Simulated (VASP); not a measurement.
Input of a VASP 6.6.1 run:

Contents of INCAR:

```
PREC = Accurate ; ENCUT = 400
EDIFF = 1E-6 ; ISMEAR = -1
SIGMA = 0.01 ; LREAL = Auto
LASPH = T ; NELM = 120
ALGO = Normal ; ISIF = 2
LWAVE = F ; LCHARG = F
GGA = PE ; NBANDS = 162
NELECT = 280.0 ; GGA_COMPAT = F
```

KPOINTS

```
regular mesh
0
Gamma
  1 1 1
```

Contents of POSCAR:

```
Zn16Se15
1.0
   -5.6648850000      5.6648850000     -5.6648850000
    5.6648850000      5.6648850000      5.6648850000
    5.6648850000     -5.6648850000     -5.6648850000
Zn Se
16 15
Direct
    0.0498139856      0.0155496537      0.0280458474
   -0.0008211111      0.2540768259      0.7737416558
   -0.0087401598      0.5141954338      0.5012119399
    0.0179180160      0.7181686830      0.2416807226
    0.2529915435      0.0111431212      0.7222516432
    0.2529046044      0.2959984183      0.5336612305
    0.2529715961      0.4854497488      0.2582995065
    0.2530490028      0.7353910980     -0.0286756924
    0.4876267568     -0.0468303417      0.4764312073
    0.4566348655      0.2189553716      0.2311813920
    0.5066573284      0.5077537320      0.0274167966
    0.5149250161      0.7760011898      0.7630095757
    0.7069151448      0.0135015097      0.2583170709
    0.7509219516      0.2501612125      0.0060848543
    0.7993172853      0.5598891240      0.8045902079
    0.7550146208      0.7523442223      0.5082478285
    0.2528825387      0.0921554453      0.3242271467
   -0.0008907507      0.2398663874      0.0171538345
   -0.0131991205      0.4888706479      0.7406954422
   -0.0015877639      0.7614910100      0.4861776541
    0.2531076094     -0.0231889085     -0.0451091240
    0.2529031039      0.2715952751      0.7683130372
    0.2530841315      0.5325226373      0.5198797504
    0.2528234024      0.7195063977      0.2197259962
    0.5075182462      0.0159838196      0.7406199773
    0.5068949326      0.4938275887      0.2710641081
    0.5192777965      0.7550381870      0.0069132030
    0.7582719685      0.0055912874      0.5090587894
    0.7354121928      0.2610998282      0.2561247051
    0.7474643351      0.5000624020      0.0035000711
    0.7709406281      0.7790319662      0.7739882628
```

Potentials or basis: VASP PAW PBE potentials, release 64 (Zn, Se).

Run with:

```console
$ cat potpaw_PBE.64/Zn/POTCAR potpaw_PBE.64/Se/POTCAR > POTCAR
$ mpirun -np 1 vasp_gam > vasp.out
```

Problem. Predict the largest force.

Solution. 0.040 eV/Å.

Forces on the atoms (eV/Å):
```
Zn   0.009 -0.009  0.002
Zn   0.003 -0.001  0.003
Zn  -0.001  0.004  0.001
Zn   0.006  0.006  0.012
Zn  -0.008  0.004  0.003
Zn   0.007 -0.004 -0.003
Zn   0.000 -0.004  0.000
Zn   0.001  0.000  0.006
Zn   0.006  0.011  0.004
Zn   0.009 -0.008 -0.008
Zn   0.003  0.002 -0.004
Zn   0.000  0.000 -0.001
Zn  -0.006  0.009 -0.003
Zn   0.004 -0.006 -0.003
Zn  -0.008 -0.005  0.010
Zn   0.001 -0.003 -0.005
Se  -0.037 -0.002 -0.014
Se   0.005 -0.002  0.001
Se  -0.005 -0.001 -0.001
Se   0.006 -0.008  0.005
Se  -0.007  0.011  0.005
Se   0.000 -0.002 -0.002
Se   0.005  0.005  0.004
Se  -0.007  0.005  0.006
Se   0.007  0.001 -0.010
Se   0.000  0.005 -0.003
Se   0.000  0.002 -0.005
Se  -0.002  0.003 -0.017
Se   0.001 -0.001  0.009
Se   0.002 -0.014  0.000
Se   0.007  0.002  0.009
```

Caveat: the k points lie up to 0.78 Å⁻¹ apart; the cell carries a net charge on a neutralising background, which shifts energy and pressure.

Cost: the PBE single point behind this (31 atoms in its input) took 3.6 min (wall time) on one MPI rank of Intel Xeon 8481C. The host was shared with other jobs, which can slow a run.
